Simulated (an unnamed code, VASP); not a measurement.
## Pd2PtSe6 in VASP and in the unnamed code

```
CELL_PARAMETERS angstrom
6.57748 0.00000 0.00000
-3.28874 5.69626 0.00000
0.00000 0.00000 5.03194
ATOMIC_POSITIONS crystal
Pd 0.66667 0.33333 0.00000
Pd 0.33333 0.66667 0.00000
Pt 0.00000 0.00000 0.00000
Se 0.00000 0.33093 0.25652
Se 0.66907 0.66907 0.25652
Se 0.33093 0.00000 0.25652
Se 0.33093 0.33093 0.74348
Se 0.00000 0.66907 0.74348
Se 0.66907 0.00000 0.74348
```

Alike in both runs: functional PBE; k mesh 6 × 6 × 8; occupations gaussian, width 0.1 eV; no spin polarisation.

The unnamed code relaxed the structure, and its values are those at the end. VASP's run is a single point on that final structure, the one shown.

```csv
,VASP,unnamed code
version,VASP 6.6.1,unnamed code
potentials or method,"VASP PAW PBE potentials, release 64 (Pd, Pt, Se)","scalar-relativistic, plane waves, PAW"
plane-wave cutoff (eV),520,420
valence electrons in the cell,66,150
```

```tsv
	VASP	unnamed code	unnamed code less VASP
gap on the k mesh at the Fermi level (eV)	none	none	-
pressure (GPa)	0.0	0.0	+0.01
rms of the force components (eV/Å)	0.004	0.000	-0.0035
```

A gap of «none» marks a metal or a gap that the smearing closes. VASP's potentials hold 66 valence electrons a cell and the unnamed code's 150, so a difference there can come from the potentials and not from the codes.

Spin-orbit coupling is off throughout.

Time and hardware:

|  | VASP | unnamed code |
| --- | --- | --- |
| wall time | not given | 26 s |
| run on | 1 core | 4 threads |
| processor | Intel Xeon 8259CL | Arm Neoverse V2 |
| launch command | `mpirun -np 1 vasp_std > vasp.out` | `dft run input.yaml --threads 4 --pin off --max-ram 8192MiB --backend cpu --events-out ev --progress --plain --runs-dir out` |

Each run was timed once on a host shared with other jobs, which can slow it. The unnamed code's time covers its whole relaxation, of 2 steps. The unnamed code was a development build. These times show the scale of the cost.
